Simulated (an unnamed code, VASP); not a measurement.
## TaAs in VASP and in the unnamed code

```
CELL_PARAMETERS angstrom
3.53216 0.00000 0.00000
0.00000 3.53216 0.00000
0.00000 0.00000 11.96928
ATOMIC_POSITIONS crystal
Ta 0.00000 0.50000 0.75017
Ta 0.50000 0.50000 0.00017
Ta 0.50000 0.00000 0.25017
Ta 0.00000 0.00000 0.50017
As 0.50000 0.00000 0.83243
As 0.00000 0.00000 0.08243
As 0.00000 0.50000 0.33243
As 0.50000 0.50000 0.58243
```

Change from the starting cell: equal strain along all axes, cell held, atoms relaxed: +2.0 %.

Alike in both runs: task relaxation of the atoms; functional PBE; k mesh 10 × 10 × 4; occupations gaussian, width 0.1 eV; no spin polarisation.

|  | VASP | unnamed code |
| --- | --- | --- |
| version | VASP 6.6.1 | unnamed code |
| potentials or method | VASP PAW PBE potentials, release 64 (Ta_pv, As) | scalar-relativistic, plane waves, PAW |
| plane-wave cutoff (eV) | 520 | 420 |
| valence electrons in the cell | 64 | 112 |

|  | VASP | unnamed code | unnamed code less VASP |
| --- | --- | --- | --- |
| gap on the k mesh at the Fermi level, each at its own relaxed structure (eV) | 0.08 | 0.08 | -0.001 |

VASP's potentials hold 64 valence electrons a cell and the unnamed code's 112, so a difference there can come from the potentials and not from the codes. The unnamed code's warnings: stress scf threshold loose.

Neither program's run includes spin-orbit coupling.

Cost of the runs:

|  | VASP | unnamed code |
| --- | --- | --- |
| wall time | not given | 234 s |
| run on | 4 cores (one MPI rank each) | 1 thread |
| processor | Intel Xeon 6975P-C (Granite Rapids) | Arm Neoverse V1 |
| launch command | `mpirun -np 4 vasp_std > vasp.out` | `dft run input.yaml --threads 1 --pin off --max-ram 2560MiB --backend cpu --events-out ev --progress --plain --runs-dir out` |

Each time is that of a single run on a shared host, so it is rough. The unnamed code's time covers its whole relaxation, of 3 steps. The unnamed code was a development build. These times show the scale of the cost.
